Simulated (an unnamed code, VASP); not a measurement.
## MgF2 in VASP and in the unnamed code

File INCAR:

```
ALGO     = Normal         # electronic algorithm
EDIFF    = 1E-7           # SCF threshold, eV
EDIFFG   = -0.005         # ionic threshold
ENCUT    = 600            # plane-wave cutoff, eV
GGA_COMPAT= F            
IBRION   = 2              # ionic algorithm
ISIF     = 3              # what is computed and relaxed
ISMEAR   = -1             # smearing method
LASPH    = T              # aspherical terms in the spheres
LCHARG   = F              # write CHGCAR
LREAL    = F              # projectors in reciprocal space
LWAVE    = F              # write WAVECAR
NELM     = 120            # most SCF steps
NELMIN   = 4            
NSW      = 60             # ionic steps
PREC     = Accurate       # precision mode
SIGMA    = 0.1            # smearing width, eV
```

Contents of KPOINTS:

```
k-points
0
Gamma
  7 7 10
```

POSCAR

```
MgF2
1.0
    4.6931053341      0.0000000000      0.0000000000
    0.0000000000      4.6931053341      0.0000000000
    0.0000000000      0.0000000000      3.0974495205
Mg F
2 4
Direct
    0.0000000000      0.0000000000      0.0000000000
    0.5000000000      0.5000000000      0.5000000000
    0.3050000000      0.3050000000      0.0000000000
    0.6950000000      0.6950000000      0.0000000000
    0.8050000000      0.1950000000      0.5000000000
    0.1950000000      0.8050000000      0.5000000000
```

Input for the unnamed code:

```yaml
crystal:
  lattice:
    - [4.6931053341, 0.0, 0.0]
    - [0.0, 4.6931053341, 0.0]
    - [0.0, 0.0, 3.0974495205]
  atoms:
    - { symbol: Mg, position: [0.0, 0.0, 0.0] }
    - { symbol: Mg, position: [0.5, 0.5, 0.5] }
    - { symbol: F, position: [0.305, 0.305, 0.0] }
    - { symbol: F, position: [0.695, 0.695, 0.0] }
    - { symbol: F, position: [0.805, 0.195, 0.5] }
    - { symbol: F, position: [0.195, 0.805, 0.5] }
kpoints:
  mp_grid: { grid: [7, 7, 10] }
scf:
  occupations: { method: fermi_dirac, width: 0.1 }
hamiltonian:
  xc: lda
  pseudopotentials: { kind: paw }
output:
  forces: true
  stress: true
relax:
  f_tol: 0.005
  max_steps: 40
  cell: {}
```

Alike in both runs: task relaxation of cell and atoms; functional LDA; k mesh 7 × 7 × 10; occupations fermi-dirac, width 0.1 eV; no spin polarisation.

```csv
,VASP,unnamed code
version,VASP 6.6.1,unnamed code
potentials or method,"VASP PAW LDA potentials, release 64 (Mg, F)","PAW with the unnamed code's default frozen-core files, scalar-relativistic"
plane-wave cutoff (eV),600,420
valence electrons in the cell,32,48
```

```tsv
	VASP	unnamed code	unnamed code less VASP
relaxed volume (Å³/atom)	10.23	10.42	+0.192
relaxed length of the cell vector where the two differ most in proportion (Å)	4.523	4.556	+0.0330
```

LDA's correlation is that of Perdew and Zunger in VASP and of Perdew and Wang (1992) in the unnamed code. VASP's potentials hold 32 valence electrons a cell and the unnamed code's 48, so a difference there can come from the potentials and not from the codes.

How long it took:

- unnamed code: 21 s of wall time on 2 threads of an Arm Neoverse V1, started by `dft run input.yaml --threads 2 --pin off --max-ram 5120MiB --backend cpu --events-out ev --progress --plain --runs-dir out`.

Each time is that of a single run on a host shared with other jobs, which can slow it. The unnamed code's time covers its whole relaxation, of 8 steps. The unnamed code was a development build. These times show the scale of the cost.
